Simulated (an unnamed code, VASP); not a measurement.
# Two plane-wave programs on ZnS

INCAR

```
SYSTEM = ZnS
PREC     = Accurate       ! precision mode
ENCUT    = 520            ! plane-wave cutoff, eV
EDIFF    = 1E-7           ! SCF threshold, eV
ISMEAR   = 0              ! smearing method
SIGMA    = 0.02           ! smearing width, eV
LREAL    = .False.        ! projectors in reciprocal space
LASPH    = .True.         ! aspherical terms in the spheres
NELM     = 100            ! most SCF steps
ALGO     = Normal         ! electronic algorithm
ISIF     = 2              ! what is computed and relaxed
LWAVE    = .False.        ! write WAVECAR
LCHARG   = .False.        ! write CHGCAR
GGA      = PE             ! functional
NBANDS   = 26             ! bands
```

Contents of KPOINTS:

```
Automatic mesh
0
Gamma
  9 9 6
  0 0 0
```

POSCAR

```
ZnS
1.0
    3.9215558563      0.0000000000      0.0000000000
   -1.9607779281      3.3961669938      0.0000000000
    0.0000000000      0.0000000000      6.7888883400
Zn S
2 2
Direct
    0.3333333333      0.6666666667      0.0070236366
    0.6666666667      0.3333333333      0.4935042763
    0.3333333333      0.6666666667      0.3854319007
    0.6666666667      0.3333333333      0.8840401865
```

Input for the unnamed code:

```yaml
crystal:
  lattice:
    - [3.9215558563, 0.0, 0.0]
    - [-1.9607779281, 3.3961669938, 0.0]
    - [0.0, 0.0, 6.78888834]
  atoms:
    - { symbol: Zn, position: [0.3333333333, 0.6666666667, 0.0070236366] }
    - { symbol: Zn, position: [0.6666666667, 0.3333333333, 0.4935042763] }
    - { symbol: S, position: [0.3333333333, 0.6666666667, 0.3854319007] }
    - { symbol: S, position: [0.6666666667, 0.3333333333, 0.8840401865] }
basis:
  ecutwfc: 420
kpoints:
  mp_grid: { grid: [9, 9, 6] }
hamiltonian:
  xc: pbe
scf:
  occupations: { method: gaussian, width: 0.02 }
output:
  forces: true
  stress: true
  eigenvalues: true
  populations: true
```

Alike in both runs: task single point; functional PBE; k mesh 9 × 9 × 6; occupations gaussian, width 0.02 eV; no spin polarisation.

```csv
,VASP,unnamed code
version,VASP 6.6.1,unnamed code
potentials or method,"VASP PAW PBE potentials, release 64 (Zn, S)","scalar-relativistic, plane waves, PAW"
plane-wave cutoff (eV),520,420
valence electrons in the cell,36,36
```

The unnamed code gave:

* gap on the k mesh at the Fermi level (eV): 1.54
* least direct gap on the mesh (eV): 1.54
* pressure (GPa): -5.4
* traceless stress, the component that is largest in VASP (GPa): -2.71
* rms of the force components (eV/Å): 0.135

Question: What did VASP give for the same quantities?

Answer: gap on the k mesh at the Fermi level (eV): 1.53; least direct gap on the mesh (eV): 1.53; pressure (GPa): -5.3; traceless stress, the component that is largest in VASP (GPa): -2.75; rms of the force components (eV/Å): 0.138.

Atom by atom the forces differ by 0.003 eV/Å (rms over components). The functional is the same, so the differences come from potentials, cutoffs and numerics.

Cost of the runs:

|  | unnamed code | VASP |
| --- | --- | --- |
| wall time | 15 s | not given |
| run on | 1 thread | 1 core |
| processor | not recorded | AMD EPYC 7R43 (Zen 3) |
| launch command | `dft run input.yaml --threads 1 --pin off --max-ram 1331MiB --backend cpu --events-out ev --progress --plain --runs-dir out` | `mpirun -np 1 vasp_std > vasp.out` |

Each time is that of a single run on a host shared with other jobs, which can slow it. A run may also have computed things that aren't shown. The unnamed code was a development build.
